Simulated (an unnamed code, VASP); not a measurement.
**One calculation of TiH4, two programs**

```
CELL_PARAMETERS angstrom
2.97504 0.00000 0.00000
-1.48752 2.57646 0.00000
0.00000 0.00000 4.32828
ATOMIC_POSITIONS crystal
Ti 0.00000 0.00000 0.50000
H 0.00000 0.00000 0.90294
H 0.00000 0.00000 0.09706
H 0.33333 0.66667 0.00000
H 0.66667 0.33333 0.00000
```

Alike in both runs: task relaxation of cell and atoms; functional PBE; k mesh 12 × 12 × 10; occupations gaussian, width 0.1 eV; no spin polarisation.

|  | VASP | unnamed code |
| --- | --- | --- |
| version | VASP 6.6.1 | unnamed code |
| potentials or method | VASP PAW PBE potentials, release 64 (Ti_sv, H) | scalar-relativistic, plane waves, PAW |
| plane-wave cutoff (eV) | 600 | 420 |
| valence electrons in the cell | 16 | 16 |

The unnamed code gave:

```
gap on the k mesh at the Fermi level, each at its own relaxed structure (eV)  : none
relaxed volume (Å³/atom)                                                      : 6.49
relaxed length of the cell vector where the two differ most in proportion (Å) : 4.419
```

Question: What did VASP give for the same quantities?

Answer: gap on the k mesh at the Fermi level, each at its own relaxed structure (eV): none; relaxed volume (Å³/atom): 6.48; relaxed length of the cell vector where the two differ most in proportion (Å): 4.425.

A gap of «none» marks a metal or a gap that the smearing closes.

Run times:

- unnamed code: 19 s of wall time on 1 thread of an Arm Neoverse V2, started by `dft run input.yaml --threads 1 --pin off --max-ram 2048MiB --backend cpu --events-out ev --progress --plain --runs-dir out`.

Each time is that of a single run on a host shared with other jobs, which can slow it. The unnamed code's time covers its whole relaxation, of 7 steps. The unnamed code was a development build.
